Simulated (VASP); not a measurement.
A run of VASP 6.6.1:

INCAR

```
SYSTEM = Ga2BAs3
ALGO = Normal ; EDIFF = 1E-6
ENCUT = 500 ; GGA = PE
GGA_COMPAT = .FALSE. ; ISIF = 2
ISMEAR = 0 ; LASPH = .TRUE.
LCHARG = .TRUE. ; LELF = .TRUE.
LREAL = .FALSE. ; LVHAR = .TRUE.
LWAVE = .FALSE. ; NBANDS = 31
NELM = 120 ; PREC = Accurate
SIGMA = 0.2
```

Contents of KPOINTS:

```
k-points
0
G
  5 5 2
  0 0 0
```

Contents of POSCAR:

```
Ga2BAs3
1.0
    4.2255320583      0.0000000030      0.0000000000
   -2.1127660317      3.6594181055      0.0000000000
    0.0000000000      0.0000000000      7.8460753519
Ga B As
2 1 3
Direct
    0.3333333333      0.6666666667      0.2425137767
    0.3333333333      0.6666666667      0.7574862233
    0.6666666667      0.3333333333      0.0000000000
    0.6666666667      0.3333333333      0.5000000000
    0.0000000000      0.0000000000      0.0000000000
    0.0000000000      0.0000000000      0.5000000000
```

Potentials or basis: VASP PAW PBE potentials, release 64 (Ga_d, B, As).

Command:

```console
$ cat potpaw_PBE.64/Ga_d/POTCAR potpaw_PBE.64/B/POTCAR potpaw_PBE.64/As/POTCAR > POTCAR
$ mpirun -np 1 vasp_std > vasp.out
```

Hardware: 1 thread of Intel Xeon 8481C (shared host).

Question: Estimate the wall time of this run.

Answer: Run time: 35 s on 1 thread of Intel Xeon 8481C, on a shared host, peak memory 0.25 GiB. Counts: scf iterations 13, k points 10.
